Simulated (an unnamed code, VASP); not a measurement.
**Sc in VASP and in the unnamed code**

File INCAR:

```
PREC = Accurate
ENCUT = 520
EDIFF = 1E-6
ISMEAR = 0
SIGMA = 0.15
LREAL = False
LASPH = True
NELM = 80
ALGO = Fast
ISIF = 2
LWAVE = False
LCHARG = False
GGA = PE
NBANDS = 18
```

KPOINTS

```
regular mesh
0
Gamma
  18 18 10
```

Contents of POSCAR:

```
Sc
1.0
    3.3087978973      0.0000000000      0.0000000000
   -1.6543989486      2.8655030350     -0.0286550304
    0.0000000000     -0.0526800000      5.2680000000
Sc
2
Direct
    0.3333333333      0.6666666667      0.2500000000
    0.6666666667      0.3333333333      0.7500000000
```

Input for the unnamed code:

```yaml
crystal:
  lattice:
    - [3.3087978973, 0.0, 0.0]
    - [-1.6543989486, 2.865503035, -0.0286550304]
    - [0.0, -0.05268, 5.268]
  atoms:
    - { symbol: Sc, position: [0.3333333333, 0.6666666667, 0.25] }
    - { symbol: Sc, position: [0.6666666667, 0.3333333333, 0.75] }
basis:
  ecutwfc: 420
kpoints:
  mp_grid: { grid: [18, 18, 10] }
hamiltonian:
  xc: pbe
scf:
  occupations: { method: gaussian, width: 0.15 }
output:
  forces: true
  stress: true
  eigenvalues: true
```

Change from the starting cell: strain -0.0200 x Voigt [0, 0, 0, 1, 0, 0], atoms carried along.

Alike in both runs: task single point; functional PBE; k mesh 18 × 18 × 10; occupations gaussian, width 0.15 eV; no spin polarisation.

```csv
,VASP,unnamed code
version,VASP 6.6.1,unnamed code
potentials or method,"VASP PAW PBE potentials, release 64 (Sc_sv)","scalar-relativistic, plane waves, PAW"
plane-wave cutoff (eV),520,420
valence electrons in the cell,22,22
```

```csv
,VASP,unnamed code,unnamed code less VASP
gap on the k mesh at the Fermi level (eV),none,none,-
pressure (GPa),-0.6,-0.6,-0.05
"traceless stress, the component that is largest in VASP (GPa)",-1.02,-1.02,-0.002
```

A gap of «none» marks a metal or a gap that the smearing closes. With one functional, cell and mesh, what is left measures potentials, basis and numerics.

How long it took:

|  | VASP | unnamed code |
| --- | --- | --- |
| wall time | not given | 33 s |
| run on | 1 core | 1 thread |
| processor | Intel Xeon 6975P-C (Granite Rapids) | not recorded |
| launch command | `mpirun -np 1 vasp_std > vasp.out` | `dft run input.yaml --threads 1 --pin off --max-ram 1228MiB --backend cpu --events-out ev --progress --plain --runs-dir out` |

Each run was timed once on a host shared with other jobs, which can slow it. A run may also have computed things that aren't shown. The unnamed code was a development build. These times show the scale of the cost.
